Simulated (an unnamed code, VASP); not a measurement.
# One calculation of LaOs3, two programs

Contents of INCAR:

```
SYSTEM = LaOs3
ALGO = Fast
EDIFF = 1E-6
ENCUT = 520
GGA = PE
ISIF = 2
ISMEAR = 0
LASPH = .True.
LCHARG = .False.
LREAL = .False.
LWAVE = .False.
NBANDS = 26
NELM = 100
PREC = Accurate
SIGMA = 0.05
```

File KPOINTS:

```
k-points
0
Gamma
  8 8 8
  0 0 0
```

The input POSCAR:

```
LaOs3
1.0
    4.1470735563      0.0000000000      0.0000000000
    0.0000000000      4.1470735563      0.0000000000
    0.0000000000      0.0000000000      4.1470735563
La Os
1 3
Direct
    0.0000000000      0.0000000000      0.0000000000
    0.0000000000      0.5000000000      0.5000000000
    0.5000000000      0.5000000000      0.0000000000
    0.5000000000      0.0000000000      0.5120566948
```

Input for the unnamed code:

```yaml
crystal:
  lattice:
    - [4.1470735563, 0.0, 0.0]
    - [0.0, 4.1470735563, 0.0]
    - [0.0, 0.0, 4.1470735563]
  atoms:
    - { symbol: La, position: [0.0, 0.0, 0.0] }
    - { symbol: Os, position: [0.0, 0.5, 0.5] }
    - { symbol: Os, position: [0.5, 0.5, 0.0] }
    - { symbol: Os, position: [0.5, 0.0, 0.5120566948] }
basis:
  ecutwfc: 420
  ecutrho_ratio: 4
kpoints:
  mp_grid: { grid: [8, 8, 8] }
hamiltonian:
  xc: pbe
scf:
  occupations: { method: gaussian, width: 0.05 }
output:
  forces: true
  stress: true
  eigenvalues: true
  write_density: true
  write_potential: true
  elf: true
  volumetric_format: npy
```

Alike in both runs: task single point; functional PBE; k mesh 8 × 8 × 8; occupations gaussian, width 0.05 eV; no spin polarisation.

|  | VASP | unnamed code |
| --- | --- | --- |
| version | VASP 6.6.1 | unnamed code |
| potentials or method | VASP PAW PBE potentials, release 64 (La, Os) | scalar-relativistic, plane waves, PAW |
| plane-wave cutoff (eV) | 520 | 420 |
| valence electrons in the cell | 35 | 59 |

The unnamed code gave:

```
gap on the k mesh at the Fermi level (eV)                     : none
pressure (GPa)                                                : 0.0
traceless stress, the component that is largest in VASP (GPa) : -0.05
rms of the force components (eV/Å)                            : 0.113
```

Q: Which values does VASP return?

A: gap on the k mesh at the Fermi level (eV): none; pressure (GPa): 0.1; traceless stress, the component that is largest in VASP (GPa): -0.05; rms of the force components (eV/Å): 0.115.

Atom by atom the forces differ by 0.002 eV/Å (rms over components). A gap of «none» marks a metal or a gap that the smearing closes. With one functional, cell and mesh, what is left measures potentials, basis and numerics. VASP's potentials hold 35 valence electrons a cell and the unnamed code's 59, so a difference there can come from the potentials and not from the codes.

Spin-orbit coupling is off throughout.

Cost of the runs:

- unnamed code: 15 s of wall time on 2 threads of an Arm Neoverse V2, started by `dft run input.yaml --threads 2 --pin off --max-ram 2662MiB --backend cpu --events-out ev --progress --plain --runs-dir out`.

Each time is that of a single run on a shared host, so it is rough. A time includes anything else that the run computed. The unnamed code was a development build.
